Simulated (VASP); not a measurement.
A run of VASP 6.6.1:

INCAR

```
SYSTEM = PrInBr4
PREC = Accurate
ENCUT = 500
EDIFF = 1E-7
ISMEAR = 0
SIGMA = 0.15
LREAL = .FALSE.
LASPH = .TRUE.
NELM = 200
ALGO = Normal
ISIF = 3
LWAVE = .FALSE.
LCHARG = .FALSE.
GGA = PE
IBRION = 2
NSW = 36
EDIFFG = -0.08
GGA_COMPAT = .FALSE.
NELMIN = 4
LMAXMIX = 6
```

KPOINTS

```
Automatic mesh
0
G
  2 2 3
  0 0 0
```

Contents of POSCAR:

```
PrInBr4
1.0
    4.6831080900     -4.7157653700      0.0000000000
    4.6831080900      4.7157653700      0.0000000000
    0.0000000000      0.0000000000      4.3711634100
Pr In Br
1 1 4
Direct
    0.5000000000      0.5000000000      0.5000000000
    0.0000000000      0.0000000000      0.0000000000
    0.2068240000      0.7931760000      0.5000000000
    0.7931760000      0.2068240000      0.5000000000
    0.3077670000      0.3077670000      0.0000000000
    0.6922330000      0.6922330000      0.0000000000
```

Potentials or basis: VASP PAW PBE potentials, release 64 (Pr_3, In_d, Br), 4f in core.

Run with:

```bash
$ cat potpaw_PBE.64/Pr_3/POTCAR potpaw_PBE.64/In_d/POTCAR potpaw_PBE.64/Br/POTCAR > POTCAR
$ mpirun -np 1 vasp_std > vasp.out
```

Hardware: 1 thread of Intel(R) Xeon(R) 6975P-C (Granite Rapids) (shared host).

Question: Estimate the wall time of this run.

Answer: Run time: 3.2 min on 1 thread of Intel(R) Xeon(R) 6975P-C (Granite Rapids), with other jobs on the host, peak memory 0.28 GiB. Counts: scf iterations 123, k points 6, ion steps 11.
